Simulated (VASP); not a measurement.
Runs of VASP 6.6.1 on TlGa. The structure is that of space group P-6m2 (No. 187), or close to it. The cells are those of the table. The cell was generated, and may not be a known phase.

```csv
task,cell,k mesh,cutoff (eV),gap on the mesh (eV),pressure (GPa),relaxed volume (Å³/atom)
relaxation of cell and atoms,"relaxed from a = 3.288, b = 3.288, c = 5.477 Å, angles 90.0, 90.0, 120.0°, 2 atoms",18 × 18 × 10,600,none,0.0,25.97
single point,"a = 3.652, b = 3.652, c = 5.868 Å, angles 90.0, 90.0, 120.0°, 2 atoms",6 × 6 × 4,520,none,-4.7,-
single point,"a = 3.288, b = 3.288, c = 5.477 Å, angles 90.0, 90.0, 120.0°, 2 atoms",6 × 6 × 4,520,none,(a),-
single point,"a = 3.383, b = 3.383, c = 5.241 Å, angles 90.0, 90.0, 120.0°, 2 atoms",18 × 18 × 10,520,none,0.0,-
relaxation of cell and atoms,"relaxed from a = 3.652, b = 3.652, c = 5.868 Å, angles 90.0, 90.0, 120.0°, 2 atoms",6 × 6 × 4,600,none,0.0,25.78
```

Alike in all rows: level PBE; potentials or basis VASP PAW PBE potentials, release 64 (Tl_d, Ga_d); no spin polarisation; smearing gaussian 0.1 eV.

Question: Estimate the missing entries.

Answer: (a) 0.1.

Caveats: some runs use coarse meshes; spin-orbit coupling is left out, which moves the levels of the heavy elements; the cell stands under tension (at least some runs); the volume moved by over 15 % at a fixed basis, so the end points are rough (at least some runs).

A k mesh can miss the band edges, and the runs leave out spin-orbit coupling on Ga, Tl.

A gap of «none» marks levels without a gap at the run's occupations.

Wall time of the runs with 2 atoms in the input: PBE single point (3 runs), 50 s to 7.9 min each; PBE cell relaxation (2 runs), 5.2 to 37 min each. They ran on one MPI rank of Intel Xeon 8259CL. Launch command: `mpirun -np 1 vasp_std > vasp.out`. Each time covers all that its run computed. The hosts were shared with other jobs.
